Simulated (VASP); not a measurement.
A run of VASP 6.6.1:

Contents of INCAR:

```
  PREC = Accurate
  ENCUT = 500
  EDIFF = 1E-6
  ISMEAR = -1
  SIGMA = 0.1
  LREAL = F
  LASPH = T
  NELM = 120
  ALGO = Normal
  ISIF = 2
  LWAVE = F
  LCHARG = T
  GGA = PS
  LELF = T
  LVHAR = T
  NBANDS = 12
  GGA_COMPAT = F
```

File KPOINTS:

```
Automatic mesh
0
Gamma
  14 14 14
```

POSCAR

```
Ta
1.0
   -1.6411899148      1.6411899148      1.6411899148
    1.6411899148     -1.6411899148      1.6411899148
    1.6411899148      1.6411899148     -1.6411899148
Ta
1
Direct
    0.0000000000      0.0000000000      0.0000000000
```

Potentials or basis: VASP PAW PBE potentials, release 64 (Ta_pv).

Command:

```console
$ cat potpaw_PBE.64/Ta_pv/POTCAR > POTCAR
$ mpirun -np 1 vasp_std > vasp.out
```

Hardware: 1 thread of Intel Xeon 8481C, with other jobs on the host.

How long does it take, and how much memory?

Run time: 18 s on 1 thread of Intel Xeon 8481C, with other jobs on the host, peak memory 0.15 GiB. Counts: scf iterations 11, k points 104.
